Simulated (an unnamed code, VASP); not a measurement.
**Two plane-wave programs on W2Cl**

File INCAR:

```
  PREC = Accurate
  ENCUT = 520
  EDIFF = 1E-7
  ISMEAR = 0
  SIGMA = 0.1
  LREAL = F
  LASPH = T
  NELM = 80
  ALGO = Normal
  ISIF = 2
  LWAVE = F
  LCHARG = F
  GGA = PE
  NBANDS = 24
```

KPOINTS

```
regular mesh
0
Gamma
  6 6 6
```

File POSCAR:

```
W2Cl
1.0
    1.7891845789      1.0329861983      5.4037951248
   -1.7891845789      1.0329861983      5.4037951248
    0.0000000000     -2.0659723965      5.4037951248
W Cl
2 1
Direct
    0.7500000000      0.7500000000      0.7500000000
    0.2500000000      0.2500000000      0.2500000000
    0.0000000000      0.0000000000      0.0000000000
```

Input for the unnamed code:

```yaml
crystal:
  lattice:
    - [1.7891845789, 1.0329861983, 5.4037951248]
    - [-1.7891845789, 1.0329861983, 5.4037951248]
    - [0.0, -2.0659723965, 5.4037951248]
  atoms:
    - { symbol: W, position: [0.75, 0.75, 0.75] }
    - { symbol: W, position: [0.25, 0.25, 0.25] }
    - { symbol: Cl, position: [0.0, 0.0, 0.0] }
basis:
  ecutwfc: 420
kpoints:
  mp_grid: { grid: [6, 6, 6] }
hamiltonian:
  xc: pbe
scf:
  occupations: { method: gaussian, width: 0.1 }
  lower_state_search: "off"
output:
  forces: true
  stress: true
  eigenvalues: true
```

Alike in both runs: task single point; functional PBE; k mesh 6 × 6 × 6; occupations gaussian, width 0.1 eV; no spin polarisation.

|  | VASP | unnamed code |
| --- | --- | --- |
| version | VASP 6.6.1 | unnamed code |
| potentials or method | VASP PAW PBE potentials, release 64 (W_sv, Cl) | scalar-relativistic, plane waves, PAW |
| plane-wave cutoff (eV) | 520 | 420 |
| valence electrons in the cell | 35 | 35 |

VASP gave:

- gap on the k mesh at the Fermi level (eV): none
- pressure (GPa): -22.3
- traceless stress, the component that is largest in VASP (GPa): -6.75
- rms of the force components (eV/Å): 0.763

Task: Estimate the unnamed code's values.

Result: gap on the k mesh at the Fermi level (eV): none; pressure (GPa): -22.9; traceless stress, the component that is largest in VASP (GPa): -6.64; rms of the force components (eV/Å): 0.720.

Atom by atom the forces differ by 0.043 eV/Å (rms over components). A gap of «none» marks a metal or a gap that the smearing closes. The functional is the same, so the differences come from potentials, cutoffs and numerics.

Spin-orbit coupling is off throughout.

How long it took:

|  | unnamed code | VASP |
| --- | --- | --- |
| wall time | 1.1 s | not given |
| run on | 1 thread | 1 core |
| processor | AMD EPYC 9R45 (Zen 5) | Intel Xeon 6975P-C (Granite Rapids) |
| launch command | `dft run input.yaml --threads 1 --pin off --max-ram 2560MiB --backend cpu --events-out ev --progress --plain --runs-dir out` | `mpirun -np 1 vasp_std > vasp.out` |

Each time is that of a single run on a shared host, so it is rough. A run may also have computed things that aren't shown. The unnamed code was a development build.
